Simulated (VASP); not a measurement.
**MgGe24 (a cell with a defect): single point with PBEsol**

System: MgGe24 (a cell with a defect).

```
CELL_PARAMETERS angstrom
0.00000 5.67559 5.67559
5.67559 0.00000 5.67559
8.51339 8.51339 0.00000
ATOMIC_POSITIONS crystal
Ge 0.99952 0.00142 0.99983
Ge 0.00682 0.97930 0.66856
Ge 0.50652 0.49200 0.33212
Ge 0.12725 0.11832 0.08718
Ge 0.12737 0.12060 0.75430
Ge 0.62127 0.62711 0.41633
Ge 0.99992 0.99765 0.33214
Ge 0.51077 0.49113 0.99952
Ge 0.48738 0.49839 0.66882
Ge 0.12785 0.12030 0.41592
Ge 0.61940 0.62628 0.08726
Ge 0.62223 0.62598 0.75407
Ge 0.99036 0.48925 0.02092
Ge 0.50128 0.00062 0.33048
Ge 0.00985 0.50927 0.67317
Ge 0.13901 0.62965 0.07716
Ge 0.62769 0.11960 0.41648
Ge 0.12032 0.61194 0.77691
Ge 0.50040 0.99949 0.99901
Ge 0.01013 0.51040 0.32245
Ge 0.50036 0.99920 0.66075
Ge 0.62686 0.11820 0.08522
Ge 0.13560 0.62693 0.42169
Ge 0.62238 0.11307 0.75374
Mg 0.87974 0.37330 0.58557
```

```json
{
  "Program": "VASP 6.6.1",
  "Task": "single point",
  "Functional": "PBEsol",
  "Potentials or basis": "VASP PAW PBE potentials, release 64 (Ge_d, Mg)",
  "Cutoff": "520 eV",
  "k mesh": "1 × 1 × 1, shifted",
  "Occupations": "fermi-dirac, width 0.05 eV",
  "Spin": "no spin polarisation",
  "Dipole correction": "no",
  "Charge": "2",
  "Further INCAR settings": "ALGO = Normal; EDIFF = 1e-06; NBANDS = 187; ISYM = 0; NELECT = 336.0"
}
```

```
Largest force : 0.011 eV/Å
```

Forces on the atoms (eV/Å):
```
Ge  -0.003  0.001  0.005
Ge  -0.001  0.005  0.006
Ge   0.002 -0.001  0.002
Ge   0.004  0.000 -0.004
Ge   0.005  0.005 -0.003
Ge  -0.002 -0.004 -0.002
Ge   0.003  0.003  0.004
Ge   0.003 -0.005  0.003
Ge   0.001 -0.001  0.002
Ge  -0.004 -0.001 -0.002
Ge  -0.002  0.005 -0.005
Ge   0.003  0.003 -0.003
Ge  -0.004 -0.001  0.007
Ge   0.001  0.000 -0.002
Ge  -0.005  0.000  0.002
Ge   0.003  0.001 -0.009
Ge   0.000 -0.001  0.000
Ge  -0.003 -0.003 -0.001
Ge  -0.002 -0.001  0.000
Ge  -0.001  0.004  0.004
Ge  -0.003  0.000  0.004
Ge   0.001 -0.001  0.000
Ge   0.001 -0.002 -0.003
Ge   0.005 -0.005 -0.008
Mg  -0.003 -0.003  0.001
```

Levels at points of the mesh, in eV from the Fermi level:
```tsv
k point	band 164	band 165	band 166	band 167	band 168	band 169	band 170	band 171	band 172	band 173
(0.25, 0.25, 0.25)	-1.71	-1.66	-1.12	-0.52	-0.47	0.46	0.95	1.12	1.20	1.30
```

Wall time 6.8 min on 1 thread of Oxide Virtual Turin-like Processor, on a shared host, peak memory 0.62 GiB.

Caveat: the k points lie up to 0.96 Å⁻¹ apart, too coarse for converged energies, forces and pressures; the cell carries a net charge on a neutralising background, which shifts energy and pressure; the cell is charged against a uniform background, so pressure and absolute levels hang on convention; the PAW data sets were made with another functional, which shifts forces and pressure a little.
